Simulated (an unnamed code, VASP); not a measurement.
# Two plane-wave programs on Mg3Cd2Te3

The input INCAR:

```
ALGO = Fast
EDIFF = 1E-7
EDIFFG = -0.08
ENCUT = 600
GGA = PE
IBRION = 2
ISIF = 3
ISMEAR = 0
LASPH = True
LCHARG = False
LREAL = Auto
LWAVE = False
NELM = 100
NSW = 36
PREC = Accurate
SIGMA = 0.2
```

File KPOINTS:

```
k-points
0
Gamma
  2 2 3
```

File POSCAR:

```
Mg3Cd2Te3
1.0
    8.6000000000      0.0000000000      0.0000000000
   -4.3000000000      7.4478184700      0.0000000000
    0.0000000000      0.0000000000      6.0200000000
Mg Cd Te
6 4 6
Direct
    0.7639990000      0.7639990000      0.2500000000
    0.0000000000      0.2360010000      0.2500000000
    0.2360010000      0.0000000000      0.2500000000
    0.7639990000      0.0000000000      0.7500000000
    0.2360010000      0.2360010000      0.7500000000
    0.0000000000      0.7639990000      0.7500000000
    0.6666666700      0.3333333300      0.5000000000
    0.6666666700      0.3333333300      0.0000000000
    0.3333333300      0.6666666700      0.0000000000
    0.3333333300      0.6666666700      0.5000000000
    0.0000000000      0.5989995000      0.2500000000
    0.5989995000      0.0000000000      0.2500000000
    0.4010005000      0.4010005000      0.2500000000
    0.0000000000      0.4010005000      0.7500000000
    0.4010005000      0.0000000000      0.7500000000
    0.5989995000      0.5989995000      0.7500000000
```

Input for the unnamed code:

```yaml
crystal:
  lattice:
    - [8.6, 0.0, 0.0]
    - [-4.3, 7.44781847, 0.0]
    - [0.0, 0.0, 6.02]
  atoms:
    - { symbol: Mg, position: [0.763999, 0.763999, 0.25] }
    - { symbol: Mg, position: [0.0, 0.236001, 0.25] }
    - { symbol: Mg, position: [0.236001, 0.0, 0.25] }
    - { symbol: Mg, position: [0.763999, 0.0, 0.75] }
    - { symbol: Mg, position: [0.236001, 0.236001, 0.75] }
    - { symbol: Mg, position: [0.0, 0.763999, 0.75] }
    - { symbol: Cd, position: [0.66666667, 0.33333333, 0.5] }
    - { symbol: Cd, position: [0.66666667, 0.33333333, 0.0] }
    - { symbol: Cd, position: [0.33333333, 0.66666667, 0.0] }
    - { symbol: Cd, position: [0.33333333, 0.66666667, 0.5] }
    - { symbol: Te, position: [0.0, 0.5989995, 0.25] }
    - { symbol: Te, position: [0.5989995, 0.0, 0.25] }
    - { symbol: Te, position: [0.4010005, 0.4010005, 0.25] }
    - { symbol: Te, position: [0.0, 0.4010005, 0.75] }
    - { symbol: Te, position: [0.4010005, 0.0, 0.75] }
    - { symbol: Te, position: [0.5989995, 0.5989995, 0.75] }
basis:
  ecutwfc: 420
kpoints:
  mp_grid: { grid: [2, 2, 3] }
hamiltonian:
  xc: pbe
scf:
  occupations: { method: gaussian, width: 0.2 }
  lower_state_search: "off"
output:
  forces: true
  stress: true
  eigenvalues: true
relax:
  adjacent_minimum: "off"
  f_tol: 0.08
  max_steps: 16
  cell: { stress_tol: 0.8 }
```

Alike in both runs: task relaxation of cell and atoms; functional PBE; k mesh 2 × 2 × 3; occupations gaussian, width 0.2 eV; no spin polarisation.

|  | VASP | unnamed code |
| --- | --- | --- |
| version | VASP 6.6.1 | unnamed code |
| potentials or method | VASP PAW PBE potentials, release 64 (Mg, Cd, Te) | scalar-relativistic, plane waves, PAW |
| plane-wave cutoff (eV) | 600 | 420 |
| valence electrons in the cell | 96 | 236 |

|  | VASP | unnamed code | unnamed code less VASP |
| --- | --- | --- | --- |
| gap on the k mesh at the Fermi level, each at its own relaxed structure (eV) | none | none | - |
| relaxed volume (Å³/atom) | 32.29 | 32.08 | -0.206 |
| relaxed length of the cell vector where the two differ most in proportion (Å) | 5.630 | 5.613 | -0.0173 |

A gap of «none» marks a metal or a gap that the smearing closes. VASP's potentials hold 96 valence electrons a cell and the unnamed code's 236, so a difference there can come from the potentials and not from the codes.

The k mesh is coarse, so the values compare programs but aren't converged. Neither program's run includes spin-orbit coupling. Noted on VASP's run: the volume moved by over 15 %.

Time and hardware:

- unnamed code: 172 s of wall time on 1 thread of an Intel Xeon Platinum 8375C (Ice Lake), started by `dft run input.yaml --threads 1 --pin off --max-ram 2560MiB --backend cpu --events-out ev --progress --plain --runs-dir out`.

Each time is that of a single run on a shared host, so it is rough. The unnamed code's time covers its whole relaxation, of 11 steps. The unnamed code was a development build.
